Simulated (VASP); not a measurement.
Wanted: the native input for a VASP 6.6.1 run.

```
Task                   : single point
Functional             : PBE
Potentials or basis    : VASP PAW PBE potentials, release 64 (Ga_d, Se, S)
Cutoff                 : 520 eV
k mesh                 : 14 × 14 × 14
Occupations            : gaussian, width 0.1 eV
Spin                   : no spin polarisation
Dipole correction      : no
Further INCAR settings : ALGO = Normal; EDIFF = 1e-06; NBANDS = 30
```

The structure of Ga2SeS2 lies in POSCAR:

```
Ga2SeS2
1.0
   -1.8566236232      1.8566236232      7.6841779568
    1.8566236232     -1.8566236232      7.6841779568
    1.8566236232      1.8566236232     -7.6841779568
Ga Se S
2 1 2
Direct
    0.1566191137      0.1566191137      0.0000000000
    0.8433808863      0.8433808863      0.0000000000
    0.5000000000      0.5000000000      0.0000000000
    0.6633530987      0.6633530987      0.0000000000
    0.3366469013      0.3366469013      0.0000000000
```

The cell was generated, and may not be a known phase.

One way to write it, as run:

INCAR

```
ALGO     = Normal         # electronic algorithm
EDIFF    = 1E-6           # SCF threshold, eV
ENCUT    = 520            # plane-wave cutoff, eV
GGA      = PE             # functional
ISIF     = 2              # what is computed and relaxed
ISMEAR   = 0              # smearing method
LASPH    = T              # aspherical terms in the spheres
LCHARG   = F              # write CHGCAR
LREAL    = F              # projectors in reciprocal space
LWAVE    = F              # write WAVECAR
NBANDS   = 30             # bands
NELM     = 100            # most SCF steps
PREC     = Accurate       # precision mode
SIGMA    = 0.1            # smearing width, eV
```

KPOINTS

```
k-points
0
Gamma
  14 14 14
```

Potentials or basis: VASP PAW PBE potentials, release 64 (Ga_d, Se, S).

The run is started by

```sh
$ cat potpaw_PBE.64/Ga_d/POTCAR potpaw_PBE.64/Se/POTCAR potpaw_PBE.64/S/POTCAR > POTCAR
$ mpirun -np 1 vasp_std > vasp.out
```

Results of the run:

```json
{
  "Pressure": "0.0 GPa",
  "Largest force": "0.006 eV/Å",
  "Band gap on the k mesh": "zero (bands 22 and 23 overlap by 2.91 eV)"
}
```

Wall time 64 min on 1 thread of Intel Xeon 8259CL, with other jobs on the host, peak memory 0.99 GiB.
